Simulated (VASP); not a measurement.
# AlP in VASP: single point with PBE+D3(BJ)

Aim: the single point of AlP with PBE+D3(BJ).

All numbers are computed with VASP 6.6.1; they aren't measurements. Logs are shortened: lines on timing, memory, paths and dates and some standing lists are left out, and cuts for length are marked.

## Step 1: The cell of the first run

The cell holds a slab with vacuum, 4 atoms: a = 3.926 Å, b = 3.926 Å, c = 17.518 Å, α = 90.00°, β = 90.00°, γ = 120.00°.

## Step 2: Single point, PBE+D3(BJ) (layers slid over each other)

File INCAR:

```
PREC = Accurate
ENCUT = 400
EDIFF = 1E-6
ISMEAR = 0
SIGMA = 0.05
LREAL = F
LASPH = T
NELM = 120
ALGO = Normal
ISIF = 2
LWAVE = F
LCHARG = F
LDIPOL = T
IDIPOL = 3
DIPOL = 0.5 0.5 0.380
GGA = PE
IVDW = 12
NBANDS = 16
GGA_COMPAT = F
NELMDL = -8
```

File KPOINTS:

```
Automatic mesh
0
Gamma
  9 9 1
```

File POSCAR:

```
AlP
1.0
    3.9263056458      0.0000000000      0.0000000000
   -1.9631528229      3.4002804323      0.0000000000
    0.0000000000      0.0000000000     17.5175017991
Al P
2 2
Direct
    0.3333333333      0.6666666667      0.2573854966
    0.8333333333      0.6666666667      0.5033538401
    0.6666666667      0.3333333333      0.2568859448
    0.5000000000      1.0000000000      0.5028542883
```

Potentials or basis: VASP PAW PBE potentials, release 64 (Al, P).

The run is started by

```
cat potpaw_PBE.64/Al/POTCAR potpaw_PBE.64/P/POTCAR > POTCAR
mpirun -np 1 vasp_std > vasp.out
```

OUTCAR:

```text
PREC = Accurate
   ENCUT = 400
   EDIFF = 1E-6
   ISMEAR = 0
   LREAL = F
   LASPH = T
   NELM = 120
   ISIF = 2
   GGA = PE
   IVDW = 12
   NELMDL = -8
 IVDW          = 12

 ion  position               nearest neighbor table
   1  0.333  0.667  0.257-   3 2.27   3 2.27   3 2.27
   2  0.833  0.667  0.503-   4 2.27   4 2.27   4 2.27
   3  0.667  0.333  0.257-   1 2.27   1 2.27   1 2.27
   4  0.500  0.000  0.503-   2 2.27   2 2.27   2 2.27

  LATTYP: Found a hexagonal cell.
 ALAT       =     3.9263056458
 C/A-ratio  =     4.4615736469

  Lattice vectors:

 A1 = (   3.9263056458,   0.0000000000,   0.0000000000)
 A2 = (  -1.9631528229,   3.4002804323,   0.0000000000)
 A3 = (   0.0000000000,   0.0000000000,  17.5175017991)

Analysis of symmetry for initial positions (statically):
=====================================================================
 Subroutine PRICEL returns:
 Original cell was already a primitive cell.

 Routine SETGRP: Setting up the symmetry group for a
 hexagonal supercell.

 Subroutine GETGRP returns: Found  2 space group operations
 (whereof  2 operations were pure point group operations)
 out of a pool of 24 trial point group operations.

The static configuration has the point symmetry C_1h.

Analysis of symmetry for dynamics (positions and initial velocities):
=====================================================================
 Subroutine PRICEL returns:
 Original cell was already a primitive cell.

 Routine SETGRP: Setting up the symmetry group for a
 hexagonal supercell.

 Subroutine GETGRP returns: Found  2 space group operations
 (whereof  2 operations were pure point group operations)
 out of a pool of 24 trial point group operations.

The dynamic configuration has the point symmetry C_1h.

 Subroutine INISYM returns: Found  2 space group operations
 (whereof  2 operations are pure point group operations),
 and found     1 'primitive' translations

----------------------------------------------------------------------------------------

                                     Primitive cell

  volume of cell :     233.8681

  direct lattice vectors                    reciprocal lattice vectors
     3.926305646  0.000000000  0.000000000     0.254692347  0.147046695  0.000000000
    -1.963152823  3.400280432  0.000000000     0.000000000  0.294093390  0.000000000
     0.000000000  0.000000000 17.517501799     0.000000000  0.000000000  0.057085766

  length of vectors
     3.926305646  3.926305646 17.517501799     0.294093390  0.294093390  0.057085766

[... 92 lines left out ...]
   TEBEG  =    0.0;   TEEND  =   0.0 temperature during run
   PSTRESS=    0.0 pullay stress
   NELECT =      16.0000    total number of electrons
   NUPDOWN=      -1.0000    fix difference up-down
   EMIN   =  10.00;   EMAX   =-10.00  energy-range for DOS
   EFERMI =   0.00;   METHOD = LEGACY
   ISMEAR =     0;   SIGMA  =   0.05  broadening in eV -4-tet -1-fermi 0-gaus
   EFERMI_NEDOS =   21; number of points for ismear=-14 and -15
   IALGO  =     38    algorithm
   IMIX   =      4    mixing-type and parameters
     AMIX     =   0.40;   BMIX     =  1.00
     AMIX_MAG =   1.60;   BMIX_MAG =  1.00
  volume/ion in A,a.u.               =      58.47       394.55
  Fermi-wavevector in a.u.,A,eV,Ry     =   0.669563  1.265290  6.099682  0.448314
  Thomas-Fermi vector in A             =   1.744815
   LORBIT       =      0    0 simple, 1 ext, 2 COOP (PROOUT), +10 PAW based schemes
   GGA     = PE    functional components
   LHFCALC =     F    Hartree Fock is set to
   AEXX    =    0.0000 exact exchange contribution
   IVDW    =    12    specifies the selected vdW correction
   LEPSILON=     F    determine dielectric tensor
   LRPA    =     F    only Hartree local field effects (RPA)
 non-spin polarized calculation
 Gauss-broadening in eV      SIGMA  =   0.05
  energy-cutoff  :      400.00
  volume of cell :      233.87
 maximum number of plane-waves:      4281
 NGX is ok and might be reduce to    28
   NGX = 13   NGY = 13   NGZ = 57

 number of electron      16.0000001 magnetization

 dipolmoment           0.000000      0.000000     -0.003521 electrons x Angstroem

 Free energy of the ion-electron system (eV)
  ---------------------------------------------------
  ext. energy  EPLUGINS =         0.00000000
  ---------------------------------------------------
  free energy    TOTEN  =       -18.67376239 eV

  energy without entropy =      -18.67376239  energy(sigma->0) =      -18.67376239

 E-fermi :  -1.4686     XC(G=0):  -4.2162

 val. band max:       -1.7139903115   @ k =   0.3333   0.3333   0.0000
 cond. band min:       0.3710742281   @ k =   0.0000   0.0000   0.0000
 fundamental gap:      2.0850645396
 Fermi energy:        -1.4685747588

 k-point     1 :       0.0000    0.0000    0.0000
  band No.  band energies     occupation
      1     -12.5292      2.00000
      2     -12.4361      2.00000
      3      -4.1986      2.00000
      4      -3.3601      2.00000
      5      -2.8169      2.00000
      6      -2.8164      2.00000
[... 433 lines left out ...]
      3      -6.9315      2.00000
      4      -6.8763      2.00000
      5      -5.0062      2.00000
      6      -4.9568      2.00000
[... 8 lines left out ...]
     15       4.4629      0.00000
     16       5.0056      0.00000

 [... further k-points ...]

------------------------ aborting loop because EDIFF is reached ----------------------------------------

 vacuum level on the upper side and lower side of the slab       (xc-potential included)        -0.126        -0.078

 Edisp (eV)   -0.65096

 E8    (eV) :    -0.2755

  FORCE on cell =-STRESS in cart. coord.  units (eV):
  Direction    XX          YY          ZZ          XY          YZ          ZX
  --------------------------------------------------------------------------------------
  -------------------------------------------------------------------------------------
  Total      -0.21971    -0.05939    -0.46384     0.00000    -0.27956     0.00000
  in kB      -1.50515    -0.40689    -3.17764     0.00000    -1.91518     0.00000
  external pressure =       -1.70 kB  Pullay stress =        0.00 kB

 VOLUME and BASIS-vectors are now :
 -----------------------------------------------------------------------------
  energy-cutoff  :      400.00
  volume of cell :      233.87
      direct lattice vectors                 reciprocal lattice vectors
     3.926305646  0.000000000  0.000000000     0.254692347  0.147046695  0.000000000
    -1.963152823  3.400280432  0.000000000     0.000000000  0.294093390  0.000000000
     0.000000000  0.000000000 17.517501799     0.000000000  0.000000000  0.057085766

 POSITION                                       TOTAL-FORCE (eV/Angst)
 -----------------------------------------------------------------------------------
     -0.00000      2.26685      4.50875        -0.000000     -0.005093      0.083028
      1.96315      2.26685      8.81750        -0.000000      0.005483     -0.083557
      1.96315      1.13343      4.50000         0.000000      0.070057      0.019750
      1.96315      0.00000      8.80875        -0.000000     -0.070447     -0.019221
 -----------------------------------------------------------------------------------
    total drift:                               -0.000000     -0.000000     -0.000232

  FREE ENERGIE OF THE ION-ELECTRON SYSTEM (eV)
  ---------------------------------------------------
  free  energy   TOTEN  =       -19.3247201392 eV

  energy  without entropy=      -19.3247201392  energy(sigma->0) =      -19.32472014

 vacuum level on the upper side and lower side of the slab         3.382         3.434
```

It took 2.3 min on 1 thread of Intel Xeon 8481C, shared host; peak memory 0.31 GiB.

Results:

```yaml
Free_energy: -19.3247 eV
Largest_force: 0.084 eV/Å
Band_gap_on_the_k_mesh: 2.09 eV (least direct gap 2.24 eV)
Dispersion_energy_per_atom: -0.163 eV
```

Forces in eV/Å, atoms in the order of the input:
```
Al   0.000 -0.005  0.083
Al   0.000  0.005 -0.084
P    0.000  0.070  0.020
P    0.000 -0.070 -0.019
```

Caveat: the cell differs from its parent crystal (layers slid over each other).
